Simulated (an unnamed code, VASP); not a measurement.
## One calculation of HC20, two programs

File INCAR:

```
SYSTEM = HC20
PREC     = Accurate       ! precision mode
ENCUT    = 520            ! plane-wave cutoff, eV
EDIFF    = 1E-6           ! SCF threshold, eV
ISMEAR   = 0              ! smearing method
SIGMA    = 0.1            ! smearing width, eV
LREAL    = Auto         
LASPH    = .TRUE.         ! aspherical terms in the spheres
NELM     = 60             ! most SCF steps
ALGO     = Normal         ! electronic algorithm
ISIF     = 2              ! what is computed and relaxed
LWAVE    = .FALSE.        ! write WAVECAR
LCHARG   = .TRUE.         ! write CHGCAR
LDIPOL   = .TRUE.       
IDIPOL   = 3            
DIPOL    = 0.5 0.5 0.303
GGA      = PE             ! functional
IVDW     = 12             ! dispersion correction
LELF     = .TRUE.         ! ELF
LVHAR    = .TRUE.       
LVACPOTAV= .TRUE.       
NBANDS   = 56             ! bands
```

File KPOINTS:

```
regular mesh
0
G
  6 4 1
  0 0 0
```

The input POSCAR:

```
HC20
1.0
    4.9292027291      0.0000000000      0.0000000000
    0.0000000000      6.8054113579      0.0000000000
    0.0000000000      0.0000000000     22.2346643469
C H
20 1
Direct
    0.3122885183      0.2500141188      0.1798992752
    0.8122885183      0.2500141188      0.1798992752
    0.0622635010      0.2500141188      0.2119095571
    0.5622635010      0.2500141188      0.2119095571
    0.1871989222      0.7499858812      0.2279080302
    0.6871989222      0.7499858812      0.2279080302
    0.4371739048      0.7499858812      0.2599183120
    0.9371739048      0.7499858812      0.2599183120
    0.0621093260      0.2500141188      0.2759167852
    0.5621093260      0.2500141188      0.2759167852
    0.3120409925      0.2500133946      0.3071026518
    0.8120409925      0.2500133946      0.3071026518
    0.4371093881      0.7499905632      0.3309339292
    0.9371093881      0.7499905632      0.3309339292
    0.1866551682      0.7499900467      0.3565506911
    0.6866551682      0.7499900467      0.3565506911
    0.3119519864      0.2500147752      0.3740490919
    0.8119519864      0.2500147752      0.3740490919
    0.0621664184      0.2500173699      0.4018349100
    0.5621664184      0.2500173699      0.4018349100
    0.3954997517      0.7500173699      0.5142719570
```

Input for the unnamed code:

```yaml
crystal:
  lattice:
    - [4.9292027291, 0.0, 0.0]
    - [0.0, 6.8054113579, 0.0]
    - [0.0, 0.0, 22.2346643469]
  atoms:
    - { symbol: C, position: [0.3122885183, 0.2500141188, 0.1798992752] }
    - { symbol: C, position: [0.8122885183, 0.2500141188, 0.1798992752] }
    - { symbol: C, position: [0.062263501, 0.2500141188, 0.2119095571] }
    - { symbol: C, position: [0.562263501, 0.2500141188, 0.2119095571] }
    - { symbol: C, position: [0.1871989222, 0.7499858812, 0.2279080302] }
    - { symbol: C, position: [0.6871989222, 0.7499858812, 0.2279080302] }
    - { symbol: C, position: [0.4371739048, 0.7499858812, 0.259918312] }
    - { symbol: C, position: [0.9371739048, 0.7499858812, 0.259918312] }
    - { symbol: C, position: [0.062109326, 0.2500141188, 0.2759167852] }
    - { symbol: C, position: [0.562109326, 0.2500141188, 0.2759167852] }
    - { symbol: C, position: [0.3120409925, 0.2500133946, 0.3071026518] }
    - { symbol: C, position: [0.8120409925, 0.2500133946, 0.3071026518] }
    - { symbol: C, position: [0.4371093881, 0.7499905632, 0.3309339292] }
    - { symbol: C, position: [0.9371093881, 0.7499905632, 0.3309339292] }
    - { symbol: C, position: [0.1866551682, 0.7499900467, 0.3565506911] }
    - { symbol: C, position: [0.6866551682, 0.7499900467, 0.3565506911] }
    - { symbol: C, position: [0.3119519864, 0.2500147752, 0.3740490919] }
    - { symbol: C, position: [0.8119519864, 0.2500147752, 0.3740490919] }
    - { symbol: C, position: [0.0621664184, 0.2500173699, 0.40183491] }
    - { symbol: C, position: [0.5621664184, 0.2500173699, 0.40183491] }
    - { symbol: H, position: [0.3954997517, 0.7500173699, 0.514271957] }
basis:
  ecutwfc: 420
kpoints:
  mp_grid: { grid: [6, 4, 1] }
hamiltonian:
  xc: pbe
  pseudopotentials: { kind: paw, paw: { folder: soft_1 } }
  dispersion: d3bj
scf:
  occupations: { method: gaussian, width: 0.1 }
output:
  forces: true
  eigenvalues: true
efield:
  axis: 3
  dipole_correction: true
  ramp_width: 0.04
```

Alike in both runs: task single point; functional PBE; dispersion D3(BJ); k mesh 6 × 4 × 1; occupations gaussian, width 0.1 eV; no spin polarisation.

|  | VASP | unnamed code |
| --- | --- | --- |
| version | VASP 6.6.1 | unnamed code |
| potentials or method | VASP PAW PBE potentials, release 64 (C, H) | scalar-relativistic, plane waves, PAW |
| plane-wave cutoff (eV) | 520 | 420 |
| valence electrons in the cell | 81 | 81 |

|  | VASP | unnamed code | unnamed code less VASP |
| --- | --- | --- | --- |
| gap on the k mesh at the Fermi level (eV) | none | none | - |
| rms of the force components (eV/Å) | 1.089 | 1.096 | +0.0075 |
| work function, face that differs most (eV) | 6.77 | 6.77 | +0.004 |

Atom by atom the forces differ by 0.012 eV/Å (rms over components). A gap of «none» marks a metal or a gap that the smearing closes. The unnamed code's warnings: vacuum below fermi.

How long it took:

|  | unnamed code | VASP |
| --- | --- | --- |
| wall time | 72 s | not given |
| run on | 4 threads | 1 core |
| processor | Arm Neoverse N1 | AMD EPYC 9R45 (Zen 5) |
| launch command | `dft run input.yaml --threads 4 --pin off --max-ram 12288MiB --backend cpu --events-out ev --progress --plain --runs-dir out` | `mpirun -np 1 vasp_std > vasp.out` |

Each run was timed once on a host shared with other jobs, which can slow it. A time includes anything else that the run computed. The unnamed code was a development build.
